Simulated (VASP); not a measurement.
# AgI2 (P6/mmm) in VASP: further runs

AgI2 is run at these levels: PBE; tasks: single point, relaxation of cell and atoms.

All numbers are computed with VASP 6.6.1; they aren't measurements. Logs are shortened: lines on timing, memory, paths and dates and some standing lists are left out, and cuts for length are marked.

## (1) The cell of the first run

Symmetry: P6/mmm, No. 191, hexagonal system. Conventional cell: a = 5.601 Å, b = 5.601 Å, c = 3.972 Å, α = 90.00°, β = 90.00°, γ = 120.00°. Ag (site symmetry 6/mmm) has 12 I at 3.79 Å and 2 Ag at 3.97 Å within 5.0 Å. I (site symmetry -6m2) has 5 I at 3.23 to 3.97 Å and 6 Ag at 3.79 Å within 4.3 Å.

## (2) Single point, PBE

INCAR

```
  PREC = Accurate
  ENCUT = 520
  EDIFF = 1E-7
  ISMEAR = 0
  SIGMA = 0.1
  LREAL = F
  LASPH = T
  NELM = 100
  ALGO = Normal
  ISIF = 2
  LWAVE = F
  LCHARG = F
  GGA = PE
  NBANDS = 20
```

KPOINTS

```
regular mesh
0
Gamma
  6 6 4
```

POSCAR

```
AgI2
1.0
    5.6006379178      0.0000000000      0.0000000000
   -2.8003189589      4.8502947142      0.0000000000
    0.0000000000      0.0000000000      3.9722545328
Ag I
1 2
Direct
    0.0000000000      0.0000000000      0.0000000000
    0.3333333333      0.6666666667      0.5000000000
    0.6666666667      0.3333333333      0.5000000000
```

Potentials or basis: VASP PAW PBE potentials, release 64 (Ag, I).

Run with:

```bash
$ cat potpaw_PBE.64/Ag/POTCAR potpaw_PBE.64/I/POTCAR > POTCAR
$ mpirun -np 1 vasp_std > vasp.out
```

OUTCAR:

```text
PREC = Accurate
   ENCUT = 520
   EDIFF = 1E-7
   ISMEAR = 0
   LREAL = F
   LASPH = T
   NELM = 100
   ISIF = 2
   GGA = PE

 ion  position               nearest neighbor table
   1  0.000  0.000  0.000-
   2  0.333  0.667  0.500-   3 3.23   3 3.23   3 3.23
   3  0.667  0.333  0.500-   2 3.23   2 3.23   2 3.23

  LATTYP: Found a hexagonal cell.
 ALAT       =     5.6006379178
 C/A-ratio  =     0.7092503731

  Lattice vectors:

 A1 = (   5.6006379178,   0.0000000000,   0.0000000000)
 A2 = (  -2.8003189589,   4.8502947142,   0.0000000000)
 A3 = (   0.0000000000,   0.0000000000,   3.9722545328)

Analysis of symmetry for initial positions (statically):
=====================================================================
 Subroutine PRICEL returns:
 Original cell was already a primitive cell.

 Routine SETGRP: Setting up the symmetry group for a
 hexagonal supercell.

 Subroutine GETGRP returns: Found 24 space group operations
 (whereof 24 operations were pure point group operations)
 out of a pool of 24 trial point group operations.

The static configuration has the point symmetry D_6h.

Analysis of symmetry for dynamics (positions and initial velocities):
=====================================================================
 Subroutine PRICEL returns:
 Original cell was already a primitive cell.

 Routine SETGRP: Setting up the symmetry group for a
 hexagonal supercell.

 Subroutine GETGRP returns: Found 24 space group operations
 (whereof 24 operations were pure point group operations)
 out of a pool of 24 trial point group operations.

The dynamic configuration has the point symmetry D_6h.

 Subroutine INISYM returns: Found 24 space group operations
 (whereof 24 operations are pure point group operations),
 and found     1 'primitive' translations

----------------------------------------------------------------------------------------

                                     Primitive cell

  volume of cell :     107.9053

  direct lattice vectors                    reciprocal lattice vectors
     5.600637918  0.000000000  0.000000000     0.178551089  0.103086519  0.000000000
    -2.800318959  4.850294714  0.000000000     0.000000000  0.206173039  0.000000000
     0.000000000  0.000000000  3.972254533     0.000000000  0.000000000  0.251746204

  length of vectors
     5.600637918  5.600637918  3.972254533     0.206173039  0.206173039  0.251746204

  position of ions in fractional coordinates (direct lattice)
     0.000000000  0.000000000  0.000000000
     0.333333333  0.666666667  0.500000000
     0.666666667  0.333333333  0.500000000

  ion indices of the primitive-cell ions
   primitive index   ion index
                 1           1
                 2           2
                 3           3

----------------------------------------------------------------------------------------

 KPOINTS: regular mesh

Automatic generation of k-mesh.
 Grid dimensions read from file:
 generate k-points for:    6    6    4

 Generating k-lattice:

  Cartesian coordinates                     Fractional coordinates (reciprocal lattice)
     0.029758515  0.017181087  0.000000000     0.166666667 -0.000000000  0.000000000
     0.000000000  0.034362173  0.000000000     0.000000000  0.166666667  0.000000000
     0.000000000  0.000000000  0.062936551     0.000000000  0.000000000  0.250000000

  Length of vectors
     0.034362173  0.034362173  0.062936551

  Shift w.r.t. Gamma in fractional coordinates (k-lattice)
     0.000000000  0.000000000  0.000000000

 Subroutine IBZKPT returns following result:
 ===========================================

 Found     21 irreducible k-points:

 Following reciprocal coordinates:
            Coordinates               Weight
  0.000000  0.000000  0.000000      1.000000
  0.166667  0.000000  0.000000      6.000000
  0.333333  0.000000  0.000000      6.000000
  0.500000  0.000000  0.000000      3.000000
  0.166667  0.166667  0.000000      6.000000
  0.333333  0.166667  0.000000     12.000000
[... 13 lines left out ...]
  0.333333  0.166667  0.500000     12.000000
  0.333333  0.333333  0.500000      2.000000
   k-points           NKPTS =     21   k-points in BZ     NKDIM =     21   number of bands    NBANDS=     20
   number of dos      NEDOS =    301   number of ions     NIONS =      3
   total plane-waves  NPLWV =  52920
   dimension x,y,z NGX =    42 NGY =   42 NGZ =   30
   dimension x,y,z NGXF=    84 NGYF=   84 NGZF=   60
   ions per type =               1   2
   NGX,Y,Z   is equivalent  to a cutoff of  12.47, 12.47, 12.56 a.u.
   NGXF,Y,Z  is equivalent  to a cutoff of  24.93, 24.93, 25.11 a.u.
 SYSTEM =  unknown system
   PREC   = accura    normal or accurate (medium, high low for compatibility)
   ISTART =      0    job   : 0-new  1-cont  2-samecut
   ICHARG =      2    charge: 1-file 2-atom 10-const
   ISPIN  =      1    spin polarized calculation?
   LNONCOLLINEAR =      F non collinear calculations
   LSORBIT =      F    spin-orbit coupling
   LASPH  =      T    aspherical Exc in radial PAW
   ENCUT  =  520.0 eV  38.22 Ry    6.18 a.u.  10.41 10.41  7.39*2*pi/ulx,y,z
   NELM   =    100;   NELMIN=  2; NELMDL= -5     # of ELM steps
   EDIFF  = 0.1E-06   stopping-criterion for ELM
   LREAL  =      F    real-space projection
   EDIFFG = 0.1E-05   stopping-criterion for IOM
   NSW    =      0    number of steps for IOM
   IBRION =     -1    ionic relax: 0-MD 1-quasi-New 2-CG
   NFREE  =      0    steps in history (QN), initial steepest desc. (CG)
   ISIF   =      2    stress and relaxation
   ISYM   =      2    0-nonsym 1-usesym 2-fastsym
   POTIM  = 0.5000    time-step for ionic-motion
   TEBEG  =    0.0;   TEEND  =   0.0 temperature during run
   PSTRESS=    0.0 pullay stress
   NELECT =      25.0000    total number of electrons
   NUPDOWN=      -1.0000    fix difference up-down
   EMIN   =  10.00;   EMAX   =-10.00  energy-range for DOS
   EFERMI =   0.00;   METHOD = LEGACY
   ISMEAR =     0;   SIGMA  =   0.10  broadening in eV -4-tet -1-fermi 0-gaus
   EFERMI_NEDOS =   21; number of points for ismear=-14 and -15
   IALGO  =     38    algorithm
   IMIX   =      4    mixing-type and parameters
     AMIX     =   0.40;   BMIX     =  1.00
     AMIX_MAG =   1.60;   BMIX_MAG =  1.00
  volume/ion in A,a.u.               =      35.97       242.73
  Fermi-wavevector in a.u.,A,eV,Ry     =   1.005481  1.900084 13.755386  1.010992
  Thomas-Fermi vector in A             =   2.138163
   LORBIT       =      0    0 simple, 1 ext, 2 COOP (PROOUT), +10 PAW based schemes
   GGA     = PE    functional components
   LHFCALC =     F    Hartree Fock is set to
   AEXX    =    0.0000 exact exchange contribution
   IVDW    =     0    specifies the selected vdW correction
   LEPSILON=     F    determine dielectric tensor
   LRPA    =     F    only Hartree local field effects (RPA)
 non-spin polarized calculation
 Gauss-broadening in eV      SIGMA  =   0.10
  energy-cutoff  :      520.00
  volume of cell :      107.91
 maximum number of plane-waves:      2943
 NGX is ok and might be reduce to    42
   NGX = 21   NGY = 21   NGZ = 15

 number of electron      24.9999999 magnetization

 Free energy of the ion-electron system (eV)
  ---------------------------------------------------
  ext. energy  EPLUGINS =         0.00000000
  ---------------------------------------------------
  free energy    TOTEN  =        -4.17314306 eV

  energy without entropy =       -4.16671832  energy(sigma->0) =       -4.16993069

 E-fermi :   3.9579     XC(G=0):  -8.6762

 val. band max:        3.9451957822   @ k =   0.1667   0.1667   0.5000
 cond. band min:       3.9647691819   @ k =   0.3333   0.0000   0.5000
 fundamental gap:      0.0195733997
 Fermi energy:         3.9579034438

 k-point     1 :       0.0000    0.0000    0.0000
  band No.  band energies     occupation
      1      -9.7061      2.00000
      2      -7.6573      2.00000
      3      -0.5711      2.00000
      4      -0.5711      2.00000
      5       0.0152      2.00000
      6       0.2632      2.00000
[... 12 lines left out ...]
     19      12.7799      0.00000
     20      12.9735      0.00000

 k-point     2 :       0.1667    0.0000    0.0000
  band No.  band energies     occupation
      1      -9.6112      2.00000
      2      -7.8235      2.00000
      3      -0.5955      2.00000
      4      -0.3783      2.00000
      5       0.0117      2.00000
      6       0.2448      2.00000
[... 12 lines left out ...]
     19      12.1088      0.00000
     20      12.8385      0.00000

 k-point     3 :       0.3333    0.0000    0.0000
  band No.  band energies     occupation
      1      -9.3553      2.00000
      2      -8.2125      2.00000
      3      -0.6536      2.00000
      4      -0.2289      2.00000
      5       0.0914      2.00000
      6       0.2131      2.00000
[... 12 lines left out ...]
     19      11.2612      0.00000
     20      12.6321      0.00000

 k-point     4 :       0.5000    0.0000    0.0000
  band No.  band energies     occupation
      1      -9.1356      2.00000
      2      -8.4946      2.00000
      3      -0.6873      2.00000
      4      -0.3272      2.00000
      5       0.1355      2.00000
      6       0.1777      2.00000
[... 12 lines left out ...]
     19      11.1725      0.00000
     20      12.0052      0.00000

 k-point     5 :       0.1667    0.1667    0.0000
  band No.  band energies     occupation
      1      -9.4325      2.00000
      2      -8.1025      2.00000
      3      -0.8060      2.00000
      4       0.0115      2.00000
      5       0.0144      2.00000
      6       0.2239      2.00000
[... 12 lines left out ...]
     19      11.3112      0.00000
     20      12.5698      0.00000
[... 284 lines left out ...]
      6       0.2394      2.00000
[... 12 lines left out ...]
     19      12.4184      0.00000
     20      12.7991      0.00000

 k-point    19 :       0.1667    0.1667    0.5000
  band No.  band energies     occupation
      1      -9.1351      2.00000
      2      -7.8303      2.00000
      3      -0.4795      2.00000
      4      -0.3445      2.00000
      5      -0.2020      2.00000
      6       0.0982      2.00000
[... 12 lines left out ...]
     19      11.7348      0.00000
     20      11.7981      0.00000

 k-point    20 :       0.3333    0.1667    0.5000
  band No.  band energies     occupation
      1      -8.8524      2.00000
      2      -8.2088      2.00000
      3      -0.6327      2.00000
      4      -0.0508      2.00000
      5      -0.0223      2.00000
      6       0.0581      2.00000
[... 12 lines left out ...]
     19      11.8095      0.00000
     20      12.2385      0.00000

 k-point    21 :       0.3333    0.3333    0.5000
  band No.  band energies     occupation
      1      -8.5459      2.00000
      2      -8.5459      2.00000
      3      -0.6316      2.00000
      4       0.0142      2.00000
      5       0.0142      2.00000
      6       0.0359      2.00000
[... 12 lines left out ...]
     19      12.6471      0.00000
     20      12.6471      0.00000

------------------------ aborting loop because EDIFF is reached ----------------------------------------

  FORCE on cell =-STRESS in cart. coord.  units (eV):
  Direction    XX          YY          ZZ          XY          YZ          ZX
  --------------------------------------------------------------------------------------
  -------------------------------------------------------------------------------------
  Total        0.1511021      0.1511021     -0.0356529      0.0000000      0.0000000      0.0000000
  in kB        2.2435634      2.2435634     -0.5293743      0.0000000      0.0000000      0.0000000
  external PRESSURE =       1.3192508 kB  Pullay stress =       0.0000000 kB

 VOLUME and BASIS-vectors are now :
 -----------------------------------------------------------------------------
  energy-cutoff  :      520.00
  volume of cell :      107.91
      direct lattice vectors                 reciprocal lattice vectors
     5.600637918  0.000000000  0.000000000     0.178551089  0.103086519  0.000000000
    -2.800318959  4.850294714  0.000000000     0.000000000  0.206173039  0.000000000
     0.000000000  0.000000000  3.972254533     0.000000000  0.000000000  0.251746204

 POSITION                                       TOTAL-FORCE (eV/Angst)
 -----------------------------------------------------------------------------------
      0.00000      0.00000      0.00000         0.000000      0.000000     -0.000000
     -0.00000      3.23353      1.98613         0.000000     -0.000000      0.000000
      2.80032      1.61676      1.98613        -0.000000      0.000000     -0.000000
 -----------------------------------------------------------------------------------
    total drift:                               -0.000000      0.000000     -0.000000

  FREE ENERGIE OF THE ION-ELECTRON SYSTEM (eV)
  ---------------------------------------------------
  free  energy   TOTEN  =        -4.1731430575 eV

  energy  without entropy=       -4.1667183160  energy(sigma->0) =       -4.16993069
```

Run time: 27 s. Hardware: 1 thread of Intel Xeon Platinum 8488C (Sapphire Rapids), shared host; peak memory 0.23 GiB.

Results:

```
Free energy : -4.1731 eV
Pressure    : 0.1 GPa
```

Stress tensor (GPa, compression positive):
```
 0.22  0.00  0.00
 0.00  0.22  0.00
 0.00  0.00 -0.05
```

Caveat: the k points lie up to 0.40 Å⁻¹ apart; spin-orbit coupling is left out, which moves the levels of the heavy elements; an odd number of electrons without spin polarisation forces a metal; a magnetic or distorted state may lie lower.

(Part 1 of 2 ends here.)
